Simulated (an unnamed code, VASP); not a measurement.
## TeWSe: VASP beside the unnamed code

INCAR

```
PREC     = Accurate       # precision mode
ENCUT    = 400            # plane-wave cutoff, eV
EDIFF    = 1E-6           # SCF threshold, eV
ISMEAR   = 0              # smearing method
SIGMA    = 0.04           # smearing width, eV
LREAL    = False          # projectors in reciprocal space
LASPH    = True           # aspherical terms in the spheres
NELM     = 120            # most SCF steps
ALGO     = Normal         # electronic algorithm
ISIF     = 2              # what is computed and relaxed
LWAVE    = False          # write WAVECAR
LCHARG   = False          # write CHGCAR
LDIPOL   = True         
IDIPOL   = 3            
DIPOL    = 0.5 0.5 0.423
GGA      = PS             # functional
IVDW     = 12             # dispersion correction
NBANDS   = 20             # bands
GGA_COMPAT= False        
NELMDL   = -8
```

The input KPOINTS:

```
regular mesh
0
Gamma
  12 12 1
```

POSCAR

```
TeWSe
1.0
    3.3444425135      0.0000000000      0.0000000000
   -1.6722212568      2.8963721782      0.0000000000
    0.0000000000      0.0000000000     21.6800000000
Se W Te
1 1 1
Direct
    0.6666666667      0.3333333333      0.3436316685
    0.3333333333      0.6666666667      0.4187682600
    0.6666666667      0.3333333333      0.5054741138
```

Input for the unnamed code:

```yaml
crystal:
  lattice:
    - [3.3444425135, 0.0, 0.0]
    - [-1.6722212568, 2.8963721782, 0.0]
    - [0.0, 0.0, 21.68]
  atoms:
    - { symbol: Se, position: [0.6666666667, 0.3333333333, 0.3436316685] }
    - { symbol: W, position: [0.3333333333, 0.6666666667, 0.41876826] }
    - { symbol: Te, position: [0.6666666667, 0.3333333333, 0.5054741138] }
basis:
  ecutwfc: 420
kpoints:
  mp_grid: { grid: [12, 12, 1] }
hamiltonian:
  xc: pbesol
  dispersion: d3bj
  pseudopotentials: { kind: paw, paw: { folder: soft_1 } }
scf:
  occupations: { method: gaussian, width: 0.04 }
  n_extra_bands: 7
  max_iter: 160
output:
  forces: true
  eigenvalues: true
  write_density: true
  write_potential: true
  elf: true
  volumetric_format: npy
efield:
  axis: 3
  dipole_correction: true
```

Alike in both runs: task single point; functional PBEsol; dispersion D3(BJ); k mesh 12 × 12 × 1; occupations gaussian, width 0.04 eV; no spin polarisation.

|  | VASP | unnamed code |
| --- | --- | --- |
| version | VASP 6.6.1 | unnamed code |
| potentials or method | VASP PAW PBE potentials, release 64 (Se, W_sv, Te), cutoff 400 eV | scalar-relativistic, plane waves, PAW |
| valence electrons in the cell | 26 | 46 |

The unnamed code gave:

* gap on the k mesh at the Fermi level (eV): 1.49
* least direct gap on the mesh (eV): 1.64
* rms of the force components (eV/Å): 0.003

**Question.** Estimate VASP's values.

**Answer.** gap on the k mesh at the Fermi level (eV): 1.50; least direct gap on the mesh (eV): 1.63; rms of the force components (eV/Å): 0.022.

VASP's potentials were made for PBE, not for PBEsol, and the unnamed code warns of the same on its side. Atom by atom the forces differ by 0.024 eV/Å (rms over components). VASP's potentials hold 26 valence electrons a cell and the unnamed code's 46, so a difference there can come from the potentials and not from the codes. The unnamed code's warnings: xc potential rough in thin density.

Neither program's run includes spin-orbit coupling.

Cost of the runs:

|  | VASP | unnamed code |
| --- | --- | --- |
| wall time | not given | 9.7 s |
| run on | 1 core | 2 threads |
| processor | AMD EPYC 9R45 (Zen 5) | Arm Neoverse V2 |
| launch command | `mpirun -np 1 vasp_std > vasp.out` | `dft run input.yaml --threads 2 --pin off --max-ram 5120MiB --backend cpu --events-out ev --progress --plain --runs-dir out` |

Each run was timed once on a host shared with other jobs, which can slow it. A time includes anything else that the run computed. The unnamed code was a development build.
